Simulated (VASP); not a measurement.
# Cr (Pm-3m) in VASP: a series of runs

The runs below take Cr through single point, with revPBE.

Program: VASP 6.6.1. These are calculated values, not measurements. Logs are shortened: lines on timing, memory, paths and dates and some standing lists are left out, and cuts for length are marked.

**1. The cell of the first run**

The structure is cubic, space group Pm-3m (No. 221). Conventional cell: a = 2.352 Å, b = 2.352 Å, c = 2.352 Å, α = 90.00°, β = 90.00°, γ = 90.00°. Cr (site symmetry m-3m) has 6 Cr at 2.35 Å within 3.1 Å.

**2. Single point, revPBE**

INCAR reads:

```
SYSTEM = Cr
  PREC = Accurate
  ENCUT = 520
  EDIFF = 1E-6
  ISMEAR = -1
  SIGMA = 0.1
  LREAL = .False.
  LASPH = .True.
  NELM = 60
  ALGO = Normal
  ISIF = 2
  LWAVE = .False.
  LCHARG = .False.
  GGA = RE
  NBANDS = 12
```

KPOINTS reads:

```
regular mesh
0
Gamma
  13 13 13
  0 0 0
```

POSCAR reads:

```
Cr
1.0
    2.3522879563      0.0000000000      0.0000000000
    0.0000000000      2.3522879563      0.0000000000
    0.0000000000      0.0000000000      2.3522879563
Cr
1
Direct
    0.0000000000      0.0000000000      0.0000000000
```

Potentials or basis: VASP PAW PBE potentials, release 64 (Cr_pv).

The run is started by

```bash
$ cat potpaw_PBE.64/Cr_pv/POTCAR > POTCAR
$ mpirun -np 1 vasp_std > vasp.out
```

OUTCAR:

```text
SYSTEM = Cr
   PREC = Accurate
   ENCUT = 520
   EDIFF = 1E-6
   ISMEAR = -1
   LREAL = .False.
   LASPH = .True.
   NELM = 60
   ISIF = 2
   GGA = RE

 ion  position               nearest neighbor table
   1  0.000  0.000  0.000-

  LATTYP: Found a simple cubic cell.
 ALAT       =     2.3522879563

  Lattice vectors:

 A1 = (   2.3522879563,   0.0000000000,   0.0000000000)
 A2 = (   0.0000000000,   2.3522879563,   0.0000000000)
 A3 = (   0.0000000000,   0.0000000000,   2.3522879563)

Analysis of symmetry for initial positions (statically):
=====================================================================
 Subroutine PRICEL returns:
 Original cell was already a primitive cell.

 Routine SETGRP: Setting up the symmetry group for a
 simple cubic supercell.

 Subroutine GETGRP returns: Found 48 space group operations
 (whereof 48 operations were pure point group operations)
 out of a pool of 48 trial point group operations.

The static configuration has the point symmetry O_h .

Analysis of symmetry for dynamics (positions and initial velocities):
=====================================================================
 Subroutine PRICEL returns:
 Original cell was already a primitive cell.

 Routine SETGRP: Setting up the symmetry group for a
 simple cubic supercell.

 Subroutine GETGRP returns: Found 48 space group operations
 (whereof 48 operations were pure point group operations)
 out of a pool of 48 trial point group operations.

The dynamic configuration has the point symmetry O_h .

 Subroutine INISYM returns: Found 48 space group operations
 (whereof 48 operations are pure point group operations),
 and found     1 'primitive' translations

----------------------------------------------------------------------------------------

                                     Primitive cell

  volume of cell :      13.0158

  direct lattice vectors                    reciprocal lattice vectors
     2.352287956  0.000000000  0.000000000     0.425118021  0.000000000  0.000000000
     0.000000000  2.352287956  0.000000000     0.000000000  0.425118021  0.000000000
     0.000000000  0.000000000  2.352287956     0.000000000  0.000000000  0.425118021

  length of vectors
     2.352287956  2.352287956  2.352287956     0.425118021  0.425118021  0.425118021

  position of ions in fractional coordinates (direct lattice)
     0.000000000  0.000000000  0.000000000

  ion indices of the primitive-cell ions
   primitive index   ion index
                 1           1
[... 73 lines left out ...]
   LREAL  =      F    real-space projection
   EDIFFG = 0.1E-04   stopping-criterion for IOM
   NSW    =      0    number of steps for IOM
   IBRION =     -1    ionic relax: 0-MD 1-quasi-New 2-CG
   NFREE  =      0    steps in history (QN), initial steepest desc. (CG)
   ISIF   =      2    stress and relaxation
   ISYM   =      2    0-nonsym 1-usesym 2-fastsym
   POTIM  = 0.5000    time-step for ionic-motion
   TEBEG  =    0.0;   TEEND  =   0.0 temperature during run
   PSTRESS=    0.0 pullay stress
   NELECT =      12.0000    total number of electrons
   NUPDOWN=      -1.0000    fix difference up-down
   EMIN   =  10.00;   EMAX   =-10.00  energy-range for DOS
   EFERMI =   0.00;   METHOD = LEGACY
   ISMEAR =    -1;   SIGMA  =   0.10  broadening in eV -4-tet -1-fermi 0-gaus
   EFERMI_NEDOS =   21; number of points for ismear=-14 and -15
   IALGO  =     38    algorithm
   IMIX   =      4    mixing-type and parameters
     AMIX     =   0.40;   BMIX     =  1.00
     AMIX_MAG =   1.60;   BMIX_MAG =  1.00
  volume/ion in A,a.u.               =      13.02        87.84
  Fermi-wavevector in a.u.,A,eV,Ry     =   1.593351  3.010997 34.542023  2.538767
  Thomas-Fermi vector in A             =   2.691594
   LORBIT       =      0    0 simple, 1 ext, 2 COOP (PROOUT), +10 PAW based schemes
   GGA     = RE    functional components
   LHFCALC =     F    Hartree Fock is set to
   AEXX    =    0.0000 exact exchange contribution
   IVDW    =     0    specifies the selected vdW correction
   LEPSILON=     F    determine dielectric tensor
   LRPA    =     F    only Hartree local field effects (RPA)
 non-spin polarized calculation
  energy-cutoff  :      520.00
  volume of cell :       13.02
 maximum number of plane-waves:       365
 NGX is ok and might be reduce to    18
   NGX =  9   NGY =  9   NGZ =  9

 number of electron      12.0000013 magnetization

 Free energy of the ion-electron system (eV)
  ---------------------------------------------------
  ext. energy  EPLUGINS =         0.00000000
  ---------------------------------------------------
  free energy    TOTEN  =        -8.12084813 eV

  energy without entropy =       -8.08179884  energy(sigma->0) =       -8.10132348

 E-fermi :   9.5419     XC(G=0): -12.7811

 val. band max:        9.5175724946   @ k =   0.3846   0.1538   0.1538
 cond. band min:       9.5862527212   @ k =   0.3846   0.3077   0.1538
 fundamental gap:      0.0686802266
 Fermi energy:         9.5418533411

 k-point     1 :       0.0000    0.0000    0.0000
  band No.  band energies     occupation
      1     -33.0716      2.00000
      2     -33.0716      2.00000
      3     -33.0716      2.00000
      4       2.2336      2.00000
      5       6.4179      2.00000
      6       6.4179      2.00000
      7      11.9412      0.00000
      8      11.9412      0.00000
      9      11.9412      0.00000
     10      17.0835      0.00000
     11      28.9330      0.00000
     12      28.9330      0.00000
[... 331 lines left out ...]
 k-point    24 :       0.3846    0.3077    0.0000
  band No.  band energies     occupation
      1     -33.8372      2.00000
      2     -33.6307      2.00000
      3     -32.9402      2.00000
      4       5.9248      2.00000
      5       7.4206      2.00000
      6      10.1478      0.00466
      7      10.5050      0.00013
      8      10.9102      0.00000
      9      12.0872      0.00000
     10      17.0802      0.00000
     11      18.4050      0.00000
     12      23.9875      0.00000

 [... further k-points ...]
[... 5 lines left out ...]
  --------------------------------------------------------------------------------------
  -------------------------------------------------------------------------------------
  Total       -0.0133298     -0.0133298     -0.0133298     -0.0000000     -0.0000000      0.0000000
  in kB       -1.6408302     -1.6408302     -1.6408302     -0.0000000     -0.0000000      0.0000000
  external PRESSURE =      -1.6408302 kB  Pullay stress =       0.0000000 kB

 VOLUME and BASIS-vectors are now :
 -----------------------------------------------------------------------------
  energy-cutoff  :      520.00
  volume of cell :       13.02
      direct lattice vectors                 reciprocal lattice vectors
     2.352287956  0.000000000  0.000000000     0.425118021  0.000000000  0.000000000
     0.000000000  2.352287956  0.000000000     0.000000000  0.425118021  0.000000000
     0.000000000  0.000000000  2.352287956     0.000000000  0.000000000  0.425118021

 POSITION                                       TOTAL-FORCE (eV/Angst)
 -----------------------------------------------------------------------------------
      0.00000      0.00000      0.00000         0.000000      0.000000      0.000000
 -----------------------------------------------------------------------------------
    total drift:                               -0.000000      0.000000      0.000000

  FREE ENERGIE OF THE ION-ELECTRON SYSTEM (eV)
  ---------------------------------------------------
  free  energy   TOTEN  =        -8.1208481265 eV

  energy  without entropy=       -8.0817988353  energy(sigma->0) =       -8.10132348
```

stdout:

```text
POSCAR found type information on POSCAR Cr
 POSCAR found :  1 types and       1 ions
 scaLAPACK will be used
 -----------------------------------------------------------------------------
|                                                                             |
|                                                                             |
|     You enforced a specific xc type in the INCAR file but a different       |
|     I HOPE YOU KNOW WHAT YOU ARE DOING!                                     |
|                                                                             |
 -----------------------------------------------------------------------------

 LDA part: xc-table for (Slater+PW92), standard interpolation
 POSCAR, INCAR and KPOINTS ok, starting setup
 FFT: planning ... GRIDC
 FFT: planning ... GRID_SOFT
 FFT: planning ... GRID
 WAVECAR not read
 entering main loop
```

It took 8 s on 1 thread of Intel Xeon Platinum 8259CL at 2.50GHz (Skylake/Cascade Lake), shared host; peak memory 0.12 GiB.

What came out:

* Free energy: -8.1208 eV
* Pressure: -0.2 GPa
* Band gap on the k mesh: zero (band 6 reaches 10.55 eV, above the bottom of band 7 at 9.07 eV)

Caveat: the PAW data sets were made with another functional, which shifts forces and pressure a little; the run has no spin polarisation. Spin polarisation is off, so any magnetic state and its effect on volume and gap are missing.

**3. Single point, revPBE (volume scaled by 0.88)**

INCAR reads:

```
SYSTEM = Cr
ALGO = Normal
EDIFF = 1E-6
ENCUT = 520
GGA = RE
ISIF = 2
ISMEAR = -1
LASPH = .True.
LCHARG = .False.
LREAL = .False.
LWAVE = .False.
NBANDS = 12
NELM = 80
PREC = Accurate
SIGMA = 0.1
```

KPOINTS reads:

```
k-points
0
Gamma
  15 15 15
  0 0 0
```

POSCAR reads:

```
Cr
1.0
    2.2541598447      0.0000000000      0.0000000000
    0.0000000000      2.2541598447      0.0000000000
    0.0000000000      0.0000000000      2.2541598447
Cr
1
Direct
    0.0000000000      0.0000000000      0.0000000000
```

Potentials or basis: VASP PAW PBE potentials, release 64 (Cr_pv).

The run is started by

```bash
$ cat potpaw_PBE.64/Cr_pv/POTCAR > POTCAR
$ mpirun -np 1 vasp_std > vasp.out
```

Wall time 9.8 s (1 thread of Intel Xeon Platinum 8259CL at 2.50GHz (Skylake/Cascade Lake), shared host); peak memory 0.13 GiB.

It converged, with:

- Free energy: -7.9709 eV
- Pressure: 30.7 GPa
- Band gap on the k mesh: zero (band 6 reaches 12.43 eV, above the bottom of band 7 at 10.44 eV)

Levels at points of the mesh, in eV from the Fermi level:
```csv
k point,band 4,band 5,band 6,band 7,band 8,band 9
"(0.00, 0.00, 0.00)",-7.75,-3.66,-3.66,2.87,2.87,2.87
```

Caveat: the PAW data sets were made with another functional, which shifts forces and pressure a little; the run has no spin polarisation. Spin polarisation is off, so any magnetic state and its effect on volume and gap are missing.

[end of part 1 of 2]
